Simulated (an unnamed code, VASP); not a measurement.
Two plane-wave programs on Ga36H4CN36O

```
Ga N O C H
1.0
     9.56700    0.00000    0.00000
     0.00000   10.37000    0.00000
     0.00000    0.00000   21.94410
Ga N O C H
36 36 1 1 4
Direct
  0.16667 0.00000 0.11393
  0.00000 0.25000 0.15588
  0.99973 0.00560 0.24149
  0.16638 0.25787 0.28086
  0.16277 0.00370 0.36813
  0.00012 0.27158 0.39704
  0.16667 0.50000 0.11393
  0.00000 0.75000 0.15588
  0.99965 0.50718 0.24141
  0.16847 0.75541 0.28284
  0.16565 0.50669 0.37039
  0.00170 0.77013 0.39789
  0.50000 0.00000 0.11393
  0.33333 0.25000 0.15588
  0.33333 0.00658 0.24082
  0.50029 0.25787 0.28086
  0.50389 0.00367 0.36814
  0.33331 0.27278 0.39559
  0.50000 0.50000 0.11393
  0.33333 0.75000 0.15588
  0.33333 0.50674 0.24137
  0.49821 0.75542 0.28282
  0.50099 0.50668 0.37037
  0.33339 0.75353 0.41316
  0.83333 0.00000 0.11393
  0.66667 0.25000 0.15588
  0.66693 0.00560 0.24149
  0.83333 0.25721 0.28127
  0.83333 0.00386 0.37168
  0.66653 0.27158 0.39704
  0.83333 0.50000 0.11393
  0.66667 0.75000 0.15588
  0.66702 0.50720 0.24140
  0.83334 0.75659 0.28169
  0.83331 0.50489 0.37141
  0.66500 0.77009 0.39789
  0.16667 0.18850 0.11393
  0.00000 0.43850 0.15588
  0.99995 0.19283 0.24269
  0.16631 0.44493 0.28175
  0.16670 0.19125 0.36842
  0.00037 0.44551 0.40835
  0.16667 0.68850 0.11393
  0.00000 0.93850 0.15588
  0.00055 0.69417 0.24290
  0.16781 0.94404 0.28204
  0.16853 0.69403 0.36861
  0.00081 0.94528 0.40867
  0.50000 0.18850 0.11393
  0.33333 0.43850 0.15588
  0.33333 0.19348 0.24267
  0.50036 0.44492 0.28174
  0.49994 0.19125 0.36843
  0.33333 0.44605 0.40626
  0.50000 0.68850 0.11393
  0.33333 0.93850 0.15588
  0.33333 0.69345 0.24233
  0.49886 0.94405 0.28204
  0.49818 0.69402 0.36857
  0.33332 0.94272 0.40628
  0.83333 0.18850 0.11393
  0.66667 0.43850 0.15588
  0.66671 0.19283 0.24269
  0.83332 0.44478 0.28223
  0.83332 0.19181 0.36874
  0.66626 0.44551 0.40837
  0.83333 0.68850 0.11393
  0.66667 0.93850 0.15588
  0.66614 0.69419 0.24289
  0.83333 0.94448 0.28257
  0.83336 0.69266 0.36933
  0.66586 0.94526 0.40866
  0.33389 0.74062 0.49599
  0.33526 0.62394 0.52961
  0.33550 0.64852 0.57845
  0.24294 0.56335 0.52021
  0.42843 0.56470 0.51987
  0.33334 0.97014 0.45123
```

Alike in both runs: task single point; functional revPBE; dispersion D3(BJ); k mesh 1 × 1 × 1; occupations gaussian, width 0.03 eV; no spin polarisation.

|  | VASP | unnamed code |
| --- | --- | --- |
| version | VASP 6.6.1 | unnamed code |
| potentials or method | VASP PAW PBE potentials, release 64 (Ga_d, N, O, C, H) | scalar-relativistic, plane waves, PAW |
| plane-wave cutoff (eV) | 520 | 420 |
| valence electrons in the cell | 662 | 662 |

```tsv
	VASP	unnamed code	unnamed code less VASP
rms of the force components (eV/Å)	0.489	0.488	-0.0015
```

VASP's potentials were made for PBE, not for revPBE.

How long it took:

- unnamed code: 26 s of wall time on 8 threads of an Intel Xeon at 2.5 GHz (Skylake/Cascade Lake), started by `dft run input.yaml --threads 8 --pin off --max-ram 15360MiB --backend cpu --events-out ev --progress --plain --runs-dir out`.

Each time is that of a single run on a shared host, so it is rough. A run may also have computed things that aren't shown. The unnamed code was a development build. These times show the scale of the cost.
